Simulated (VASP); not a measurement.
# AlCr2C (P6_3/mmc) in VASP: further runs, part 2 of 2

VASP 6.6.1. The steps go on from the part before.

### Step 3. Relaxation of shape and atoms at fixed volume, PBEsol (10.46 Å³/atom)

This run uses another cell than the first one, of 10.46 Å³/atom.

Contents of INCAR:

```
PREC = Accurate
ENCUT = 600
EDIFF = 1E-6
ISMEAR = 0
SIGMA = 0.1
LREAL = F
LASPH = T
NELM = 100
ALGO = Normal
ISIF = 4
LWAVE = F
LCHARG = F
GGA = PS
IBRION = 2
NSW = 50
EDIFFG = -0.01
```

Contents of KPOINTS:

```
regular mesh
0
Gamma
  12 12 4
```

Contents of POSCAR:

```
AlCr2C
1.0
    2.7851705267      0.0000000000      0.0000000000
   -1.3925852633      2.4120284300      0.0000000000
    0.0000000000      0.0000000000     12.4557851879
Al Cr C
2 4 2
Direct
    0.6666666667      0.3333333333      0.2500000000
    0.3333333333      0.6666666667      0.7500000000
    0.3333333333      0.6666666667      0.4156140080
    0.6666666667      0.3333333333      0.9156140080
    0.6666666667      0.3333333333      0.5843859920
    0.3333333333      0.6666666667      0.0843859920
    0.0000000000      0.0000000000      0.5000000000
    0.0000000000      0.0000000000      0.0000000000
```

Potentials or basis: VASP PAW PBE potentials, release 64 (Al, Cr_pv, C).

Run with:

```bash
$ cat potpaw_PBE.64/Al/POTCAR potpaw_PBE.64/Cr_pv/POTCAR potpaw_PBE.64/C/POTCAR > POTCAR
$ mpirun -np 1 vasp_std > vasp.out
```

OUTCAR:

```text
PREC = Accurate
   ENCUT = 600
   EDIFF = 1E-6
   ISMEAR = 0
   LREAL = F
   LASPH = T
   NELM = 100
   ISIF = 4
   GGA = PS
   IBRION = 2
   NSW = 50
   EDIFFG = -0.01

 ion  position               nearest neighbor table
   1  0.667  0.333  0.250-   3 2.62   6 2.62   3 2.62   6 2.62   3 2.62   6 2.62
   2  0.333  0.667  0.750-   4 2.62   5 2.62   4 2.62   5 2.62   4 2.62   5 2.62
   3  0.333  0.667  0.416-   7 1.92   7 1.92   7 1.92   1 2.62   1 2.62   1 2.62   5 2.65   5 2.65
                             5 2.65
   4  0.667  0.333  0.916-   8 1.92   8 1.92   8 1.92   2 2.62   2 2.62   2 2.62   6 2.65   6 2.65
                             6 2.65
   5  0.667  0.333  0.584-   7 1.92   7 1.92   7 1.92   2 2.62   2 2.62   2 2.62   3 2.65   3 2.65
                             3 2.65
   6  0.333  0.667  0.084-   8 1.92   8 1.92   8 1.92   1 2.62   1 2.62   1 2.62   4 2.65   4 2.65
                             4 2.65
[... 294 lines left out ...]

  energy without entropy =      -70.19180958  energy(sigma->0) =      -70.20643406

 E-fermi :  10.5789     XC(G=0): -12.8866

 val. band max:       10.5665716508   @ k =   0.4167   0.0833   0.2500
 cond. band min:      10.5801883943   @ k =   0.4167   0.0833   0.0000
 fundamental gap:      0.0136167435
 Fermi energy:        10.5789053528

 k-point     1 :       0.0000    0.0000    0.0000
  band No.  band energies     occupation
      1     -32.6939      2.00000
      2     -32.6918      2.00000
      3     -32.4148      2.00000
      4     -32.4148      2.00000
      5     -32.4148      2.00000
      6     -32.4148      2.00000
[... 949 lines left out ...]
     36      11.4734      0.00000
     37      11.6683      0.00000

 [... further k-points ...]

------------------------ aborting loop because EDIFF is reached ----------------------------------------

  FORCE on cell =-STRESS in cart. coord.  units (eV):
  Direction    XX          YY          ZZ          XY          YZ          ZX
  --------------------------------------------------------------------------------------
  -------------------------------------------------------------------------------------
  Total        3.3730868      3.3730868      3.3768473      0.0000000      0.0000000     -0.0000000
  in kB       64.5851652     64.5851652     64.6571693      0.0000000      0.0000000     -0.0000000
  external PRESSURE =      64.6091665 kB  Pullay stress =       0.0000000 kB
[... 23 lines left out ...]
  FREE ENERGIE OF THE ION-ELECTRON SYSTEM (eV)
  ---------------------------------------------------
  free  energy   TOTEN  =       -70.2210585475 eV

  energy  without entropy=      -70.1918095825  energy(sigma->0) =      -70.20643406

 reached required accuracy - stopping structural energy minimisation
```

OSZICAR:

```text
N       E                     dE             d eps       ncg     rms          rms(c)
DAV:   1     0.804082126537E+03    0.80408E+03   -0.36868E+04  4218   0.211E+03
DAV:   2    -0.546631039102E+01   -0.80955E+03   -0.79173E+03  4218   0.598E+02
DAV:   3    -0.831112877484E+02   -0.77645E+02   -0.75604E+02  5680   0.173E+02
[... 29 lines left out ...]
DAV:   4    -0.702210882749E+02    0.32418E-04   -0.17755E-04  5943   0.149E-01    0.728E-02
DAV:   5    -0.702210597661E+02    0.28509E-04   -0.12715E-04  5781   0.103E-01    0.228E-02
DAV:   6    -0.702210597300E+02    0.36145E-07   -0.33089E-05  5764   0.428E-02    0.147E-02
DAV:   7    -0.702210586275E+02    0.11025E-05   -0.35338E-06  3524   0.174E-02    0.101E-02
DAV:   8    -0.702210585475E+02    0.80020E-07   -0.28492E-06  3228   0.169E-02
   3 F= -.70221059E+02 E0= -.70206434E+02  d E =-.124078E-01
```

CONTCAR:

```text
AlCr2C
   1.00000000000000
     2.7849303090350870    0.0000000000011196    0.0000000000000000
    -1.3924651544665780    2.4118203953994239    0.0000000000000000
     0.0000000000000000    0.0000000000000000   12.4579340593922225
  Al              Cr              C
     2     4     2
Direct
     0.6666666667000030    0.3333333332999970    0.2500000000000000
     0.3333333332999970    0.6666666667000030    0.7500000000000000
     0.3333333332999970    0.6666666667000030    0.4143837363953096
     0.6666666667000030    0.3333333332999970    0.9143837363953096
     0.6666666667000030    0.3333333332999970    0.5856162636046904
     0.3333333332999970    0.6666666667000030    0.0856162636046904
     0.0000000000000000    0.0000000000000000    0.5000000000000000
     0.0000000000000000    0.0000000000000000    1.0000000000000000

  0.00000000E+00  0.00000000E+00  0.00000000E+00
  0.00000000E+00  0.00000000E+00  0.00000000E+00
  0.00000000E+00  0.00000000E+00  0.00000000E+00
  0.00000000E+00  0.00000000E+00  0.00000000E+00
  0.00000000E+00  0.00000000E+00  0.00000000E+00
  0.00000000E+00  0.00000000E+00  0.00000000E+00
  0.00000000E+00  0.00000000E+00  0.00000000E+00
  0.00000000E+00  0.00000000E+00  0.00000000E+00
```

It took 5.3 min on 1 thread of AMD EPYC 9R45 (Zen 5), shared host; peak memory 0.32 GiB.

Results:

| Quantity | Value |
| --- | --- |
| Free energy | -70.2211 eV |
| Energy gained by relaxing | 1.6 meV/atom |
| Ionic steps | 3 |
| Pressure after relaxing | 6.5 GPa |
| Band gap on the k mesh | zero (bands 31 and 32 overlap by 0.90 eV) |

The path:
```csv
step,energy change (eV),largest force (eV/Å),pressure (GPa),volume (Å³)
1,0.0000,0.4077,7.94,83.68
2,-0.0114,0.1125,6.09,83.68
3,-0.0124,0.0010,6.46,83.68
```

Final structure:
```
Al Cr C
1.0
     2.78493    0.00000    0.00000
    -1.39247    2.41182    0.00000
     0.00000    0.00000   12.45793
Al Cr C
2 4 2
Direct
  0.66667 0.33333 0.25000
  0.33333 0.66667 0.75000
  0.33333 0.66667 0.41438
  0.66667 0.33333 0.91438
  0.66667 0.33333 0.58562
  0.33333 0.66667 0.08562
  0.00000 0.00000 0.50000
  0.00000 0.00000 0.00000
```

Caveat: the PAW data sets were made with another functional, which shifts forces and pressure a little; the run has no spin polarisation. Spin polarisation is off, so any magnetic state and its effect on volume and gap are missing.

The gap in the log of VASP goes by the Fermi energy; the results here count the filled bands.